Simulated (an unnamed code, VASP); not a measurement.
One calculation of Hg6H, two programs

```
Hg H
1.0
     5.49414   -0.13663    0.00000
    -2.86540    4.96301    0.00000
     0.00000    0.00000    6.35896
Hg H
6 1
Cartesian
  -0.0091 3.3034 1.6291
  -0.0091 3.3034 4.7298
  0.0000 0.0000 0.0000
  0.0000 0.0000 3.1795
  2.6378 1.5230 1.6291
  2.6378 1.5230 4.7298
  4.0614 2.3449 0.0000
```

Alike in both runs: functional PBE; k mesh 6 × 6 × 6; occupations gaussian, width 0.1 eV; no spin polarisation.

The unnamed code relaxed the structure, and its values are those at the end. VASP's run is a single point on that final structure, the one shown.

|  | VASP | unnamed code |
| --- | --- | --- |
| version | VASP 6.6.1 | unnamed code |
| potentials or method | VASP PAW PBE potentials, release 64 (Hg, H) | scalar-relativistic, plane waves, PAW |
| plane-wave cutoff (eV) | 520 | 420 |
| valence electrons in the cell | 73 | 121 |

```csv
,VASP,unnamed code,unnamed code less VASP
gap on the k mesh at the Fermi level (eV),none,none,-
pressure (GPa),0.1,-0.1,-0.11
rms of the force components (eV/Å),0.005,0.004,-0.0005
```

A gap of «none» marks a metal or a gap that the smearing closes. With one functional, cell and mesh, what is left measures potentials, basis and numerics. VASP's potentials hold 73 valence electrons a cell and the unnamed code's 121, so a difference there can come from the potentials and not from the codes.

Spin-orbit coupling is off throughout.

Time and hardware:

- unnamed code: 80 s of wall time on 2 threads of an Arm Neoverse V2, started by `dft run input.yaml --threads 2 --pin off --max-ram 5120MiB --backend cpu --events-out ev --progress --plain --runs-dir out`.

Each time is that of a single run on a shared host, so it is rough. The unnamed code's time covers its whole relaxation, of 6 steps. The unnamed code was a development build.
